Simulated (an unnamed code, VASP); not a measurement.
# Ga4As3N: VASP beside the unnamed code

Contents of INCAR:

```
SYSTEM = Ga4As3N
PREC = Accurate
ENCUT = 600
EDIFF = 1E-7
ISMEAR = 0
SIGMA = 0.1
LREAL = .FALSE.
LASPH = .TRUE.
NELM = 80
ALGO = Normal
ISIF = 3
LWAVE = .FALSE.
LCHARG = .FALSE.
GGA = PE
IBRION = 2
NSW = 100
EDIFFG = -0.01
```

Contents of KPOINTS:

```
Automatic mesh
0
G
  8 8 8
  0 0 0
```

POSCAR

```
Ga4As3N
1.0
    5.1866443028      0.0000000000      0.0000000000
    0.0000000000      5.1866443028      0.0000000000
    0.0000000000      0.0000000000      5.1866443028
Ga As N
4 3 1
Direct
    0.0000000000      0.5000000000      0.5000000000
    0.5000000000      0.5000000000      0.0000000000
    0.0000000000      0.0000000000      0.0000000000
    0.5000000000      0.0000000000      0.5000000000
    0.5000000000      0.0000000000      0.0000000000
    0.0000000000      0.0000000000      0.5000000000
    0.0000000000      0.5000000000      0.0000000000
    0.5000000000      0.5000000000      0.5000000000
```

Input for the unnamed code:

```yaml
crystal:
  lattice:
    - [5.1866443028, 0.0, 0.0]
    - [0.0, 5.1866443028, 0.0]
    - [0.0, 0.0, 5.1866443028]
  atoms:
    - { symbol: Ga, position: [0.0, 0.5, 0.5] }
    - { symbol: Ga, position: [0.5, 0.5, 0.0] }
    - { symbol: Ga, position: [0.0, 0.0, 0.0] }
    - { symbol: Ga, position: [0.5, 0.0, 0.5] }
    - { symbol: As, position: [0.5, 0.0, 0.0] }
    - { symbol: As, position: [0.0, 0.0, 0.5] }
    - { symbol: As, position: [0.0, 0.5, 0.0] }
    - { symbol: "N", position: [0.5, 0.5, 0.5] }
basis:
  ecutwfc: 420
kpoints:
  mp_grid: { grid: [8, 8, 8] }
hamiltonian:
  xc: pbe
scf:
  occupations: { method: gaussian, width: 0.1 }
output:
  forces: true
  stress: true
  eigenvalues: true
  write_density: true
  write_potential: true
  elf: true
  volumetric_format: npy
relax:
  adjacent_minimum: "off"
  f_tol: 0.01
  max_steps: 80
  cell: { stress_tol: 0.05 }
```

Alike in both runs: task relaxation of cell and atoms; functional PBE; k mesh 8 × 8 × 8; occupations gaussian, width 0.1 eV; no spin polarisation.

|  | VASP | unnamed code |
| --- | --- | --- |
| version | VASP 6.6.1 | unnamed code |
| potentials or method | VASP PAW PBE potentials, release 64 (Ga_d, As, N) | scalar-relativistic, plane waves, PAW |
| plane-wave cutoff (eV) | 600 | 420 |
| valence electrons in the cell | 72 | 102 |

The unnamed code gave:

- gap on the k mesh at the Fermi level, each at its own relaxed structure (eV): none
- relaxed volume (Å³/atom): 17.53
- relaxed length of the cell vector where the two differ most in proportion (Å): 5.195

Estimate VASP's values.

gap on the k mesh at the Fermi level, each at its own relaxed structure (eV): none; relaxed volume (Å³/atom): 17.56; relaxed length of the cell vector where the two differ most in proportion (Å): 5.199.

A gap of «none» marks a metal or a gap that the smearing closes. VASP's potentials hold 72 valence electrons a cell and the unnamed code's 102, so a difference there can come from the potentials and not from the codes.

How long it took:

|  | VASP | unnamed code |
| --- | --- | --- |
| wall time | not given | 45 s |
| run on | 1 core | 1 thread |
| processor | AMD EPYC 7R13 | Intel Xeon Platinum 8488C (Sapphire Rapids) |
| launch command | `mpirun -np 1 vasp_std > vasp.out` | `dft run input.yaml --threads 1 --pin off --max-ram 2560MiB --backend cpu --events-out ev --progress --plain --runs-dir out` |

Each run was timed once on a shared host, so it is rough. The unnamed code's time covers its whole relaxation, of 3 steps. The unnamed code was a development build. These times show the scale of the cost.
